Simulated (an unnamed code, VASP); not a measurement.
# Al2Cu in VASP and in the unnamed code

```xyz
6
Lattice="-2.9989 2.9989 2.3927 2.9989 -2.9989 2.3927 2.9989 2.9989 -2.3927" Properties=species:S:1:pos:R:3 pbc="T T T"
Al    0.9513    2.0476    0.0000
Al    3.9502    0.9513    0.0000
Al   -0.9513    2.0476    2.3927
Al    2.0476    0.9513    2.3927
Cu    0.0000    0.0000    3.5891
Cu    0.0000    0.0000    1.1964
```

Alike in both runs: task relaxation of cell and atoms; functional LDA; k mesh 10 × 10 × 10; occupations gaussian, width 0.1 eV; no spin polarisation.

```csv
,VASP,unnamed code
version,VASP 6.6.1,unnamed code
potentials or method,"VASP PAW LDA potentials, release 64 (Al, Cu)","scalar-relativistic, plane waves, PAW"
plane-wave cutoff (eV),600,420
valence electrons in the cell,34,50
```

|  | VASP | unnamed code | unnamed code less VASP |
| --- | --- | --- | --- |
| gap on the k mesh at the Fermi level, each at its own relaxed structure (eV) | none | none | - |
| relaxed volume (Å³/atom) | 14.08 | 14.03 | -0.043 |
| relaxed length of the cell vector where the two differ most in proportion (Å) | 4.834 | 4.829 | -0.0049 |

The unnamed code warns that its potentials were made for another functional, while VASP's fit it. LDA's correlation is that of Perdew and Zunger in VASP and of Perdew and Wang (1992) in the unnamed code. A gap of «none» marks a metal or a gap that the smearing closes. VASP's potentials hold 34 valence electrons a cell and the unnamed code's 50, so a difference there can come from the potentials and not from the codes.

Run times:

|  | VASP | unnamed code |
| --- | --- | --- |
| wall time | not given | 13 s |
| run on | 1 core | 4 threads |
| processor | Intel Xeon 8259CL | Intel Xeon 6975P-C (Granite Rapids) |
| launch command | `mpirun -np 1 vasp_std > vasp.out` | `dft run input.yaml --threads 4 --pin off --max-ram 10240MiB --backend cpu --events-out ev --progress --plain --runs-dir out` |

Each run was timed once on a host shared with other jobs, which can slow it. The unnamed code's time covers its whole relaxation, of 5 steps. The unnamed code was a development build. These times show the scale of the cost.
